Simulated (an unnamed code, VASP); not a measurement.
**One calculation of WS2, two programs**

```
CELL_PARAMETERS angstrom
3.14973 0.00000 0.00000
-1.57487 2.72775 0.00000
0.00000 0.00000 24.54000
ATOMIC_POSITIONS crystal
S 0.66667 0.33333 0.31183
S 0.66667 0.33333 0.43903
W 0.33333 0.66667 0.37552
```

Alike in both runs: task single point; functional PBEsol; dispersion D3(BJ); k mesh 12 × 12 × 1; occupations gaussian, width 0.04 eV; no spin polarisation.

|  | VASP | unnamed code |
| --- | --- | --- |
| version | VASP 6.6.1 | unnamed code |
| potentials or method | VASP PAW PBE potentials, release 64 (S, W_sv), cutoff 400 eV | scalar-relativistic, plane waves, PAW |
| valence electrons in the cell | 26 | 26 |

|  | VASP | unnamed code | unnamed code less VASP |
| --- | --- | --- | --- |
| gap on the k mesh at the Fermi level (eV) | 1.91 | 1.91 | -0.004 |
| least direct gap on the mesh (eV) | 1.91 | 1.91 | -0.004 |
| rms of the force components (eV/Å) | 0.044 | 0.038 | -0.0064 |

VASP's potentials were made for PBE, not for PBEsol, and the unnamed code warns of the same on its side. The unnamed code's warnings: xc potential rough in thin density.

Neither program's run includes spin-orbit coupling.

Run times:

|  | VASP | unnamed code |
| --- | --- | --- |
| wall time | not given | 5.5 s |
| run on | 1 core | 2 threads |
| processor | Intel Xeon Platinum 8488C (Sapphire Rapids) | Intel Xeon Platinum 8375C (Ice Lake) |
| launch command | `mpirun -np 1 vasp_std > vasp.out` | `dft run input.yaml --threads 2 --pin off --max-ram 5120MiB --backend cpu --events-out ev --progress --plain --runs-dir out` |

Each time is that of a single run on a host shared with other jobs, which can slow it. A run may also have computed things that aren't shown. The unnamed code was a development build.
